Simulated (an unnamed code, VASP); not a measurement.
## VN in VASP and in the unnamed code

INCAR

```
PREC     = Accurate       # precision mode
ENCUT    = 600            # plane-wave cutoff, eV
EDIFF    = 1E-6           # SCF threshold, eV
ISMEAR   = 0              # smearing method
SIGMA    = 0.15           # smearing width, eV
LREAL    = F              # projectors in reciprocal space
LASPH    = T              # aspherical terms in the spheres
NELM     = 200            # most SCF steps
ALGO     = Normal         # electronic algorithm
ISIF     = 2              # what is computed and relaxed
LWAVE    = F              # write WAVECAR
LCHARG   = F              # write CHGCAR
ISPIN    = 2              # spin polarisation
MAGMOM   = 0.11 0         # initial moments
LORBIT   = 11             # projections on sites
LMAXMIX  = 4              # l up to which the mixer works
GGA      = PE             # functional
NBANDS   = 20             # bands
GGA_COMPAT= F
```

The input KPOINTS:

```
regular mesh
0
Gamma
  20 20 20
```

POSCAR

```
VN
1.0
    0.0000000000      2.0640000000      2.0640000000
    2.0640000000      0.0000000000      2.0640000000
    2.0640000000      2.0640000000      0.0000000000
V N
1 1
Direct
    0.0000000000      0.0000000000      0.0000000000
    0.5000000000      0.5000000000      0.5000000000
```

Input for the unnamed code:

```yaml
crystal:
  lattice:
    - [0.0, 2.064, 2.064]
    - [2.064, 0.0, 2.064]
    - [2.064, 2.064, 0.0]
  atoms:
    - { symbol: V, position: [0.0, 0.0, 0.0], spin: 0.11 }
    - { symbol: "N", position: [0.5, 0.5, 0.5] }
basis:
  ecutwfc: 420
kpoints:
  mp_grid: { grid: [20, 20, 20] }
hamiltonian:
  xc: pbe
scf:
  occupations: { method: gaussian, width: 0.15 }
output:
  forces: true
  stress: true
  eigenvalues: true
  populations: true
magnetization:
  spin_polarized: true
```

Alike in both runs: task single point; functional PBE; k mesh 20 × 20 × 20; occupations gaussian, width 0.15 eV; collinear spin.

|  | VASP | unnamed code |
| --- | --- | --- |
| version | VASP 6.6.1 | unnamed code |
| potentials or method | VASP PAW PBE potentials, release 64 (V_sv, N) | scalar-relativistic, plane waves, PAW |
| plane-wave cutoff (eV) | 600 | 420 |
| valence electrons in the cell | 18 | 18 |

```csv
,VASP,unnamed code,unnamed code less VASP
gap on the k mesh at the Fermi level (eV),none,none,-
pressure (GPa),-1.9,-2.5,-0.56
net moment per atom (μB),0.00,0.00,0.000
```

A gap of «none» marks a metal or a gap that the smearing closes. The unnamed code's warnings: seeded moment not kept.
